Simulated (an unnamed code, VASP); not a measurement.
**One calculation of InSe, two programs**

```
In Se
1.0
     5.94661   -2.06926    0.01756
     5.94661    2.06926    0.01756
    -1.60811    0.00000    4.19917
In Se
2 2
Direct
  0.88486 0.88486 0.01934
  0.11514 0.11514 0.98066
  0.65294 0.65294 0.63354
  0.34706 0.34706 0.36646
```

Alike in both runs: task single point; functional r2SCAN; k mesh 10 × 10 × 8; occupations gaussian, width 0.02 eV; no spin polarisation.

|  | VASP | unnamed code |
| --- | --- | --- |
| version | VASP 6.6.1 | unnamed code |
| potentials or method | VASP PAW PBE potentials, release 64 (In_d, Se) | scalar-relativistic, plane waves, PAW |
| plane-wave cutoff (eV) | 520 | 500 |
| valence electrons in the cell | 38 | 58 |

```csv
,VASP,unnamed code,unnamed code less VASP
gap on the k mesh at the Fermi level (eV),0.91,0.91,+0.004
least direct gap on the mesh (eV),1.39,1.39,+0.005
pressure (GPa),0.6,0.6,-0.05
"traceless stress, the component that is largest in VASP (GPa)",-0.14,-0.14,+0.004
rms of the force components (eV/Å),0.112,0.117,+0.0050
```

VASP's potentials were made for PBE, not for r2SCAN. Atom by atom the forces differ by 0.006 eV/Å (rms over components). VASP's potentials hold 38 valence electrons a cell and the unnamed code's 58, so a difference there can come from the potentials and not from the codes.

Cost of the runs:

- unnamed code: 246 s of wall time on 1 thread of an Intel Xeon Platinum 8375C (Ice Lake), started by `dft run input.yaml --threads 1 --pin off --max-ram 2560MiB --backend cpu --events-out ev --progress --plain --runs-dir out`.

Each time is that of a single run on a shared host, so it is rough. A run may also have computed things that aren't shown. The unnamed code was a development build.
